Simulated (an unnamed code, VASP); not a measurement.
## GaAs in VASP and in the unnamed code

```
Ga As
1.0
     2.69904    0.00000    0.00000
     0.00000    5.44935    0.00000
     0.00000    0.00000    2.43564
Ga As
1 1
Direct
  0.00000 0.50000 0.82477
  0.00000 0.00000 0.82523
```

Change from the starting cell: strain -0.1125 x Voigt [0, 0, 1, 0, 0, 0], atoms carried along.

Alike in both runs: task single point; functional PBE; k mesh 22 × 12 × 22; occupations gaussian, width 0.15 eV; no spin polarisation.

|  | VASP | unnamed code |
| --- | --- | --- |
| version | VASP 6.6.1 | unnamed code |
| potentials or method | VASP PAW PBE potentials, release 64 (Ga_d, As), cutoff 520 eV | scalar-relativistic, plane waves, PAW |
| valence electrons in the cell | 18 | 28 |

```csv
,VASP,unnamed code,unnamed code less VASP
gap on the k mesh at the Fermi level (eV),none,none,-
pressure (GPa),12.6,12.3,-0.32
"traceless stress, the component that is largest in VASP (GPa)",15.18,14.96,-0.216
```

A gap of «none» marks a metal or a gap that the smearing closes. The functional is the same, so the differences come from potentials, cutoffs and numerics. VASP's potentials hold 18 valence electrons a cell and the unnamed code's 28, so a difference there can come from the potentials and not from the codes.

How long it took:

- unnamed code: 24 s of wall time on 1 thread of an AMD EPYC 9R45 (Zen 5), started by `dft run input.yaml --threads 1 --pin off --max-ram 2560MiB --backend cpu --events-out ev --progress --plain --runs-dir out`.

Each run was timed once on a host shared with other jobs, which can slow it. A run may also have computed things that aren't shown. The unnamed code was a development build. These times show the scale of the cost.
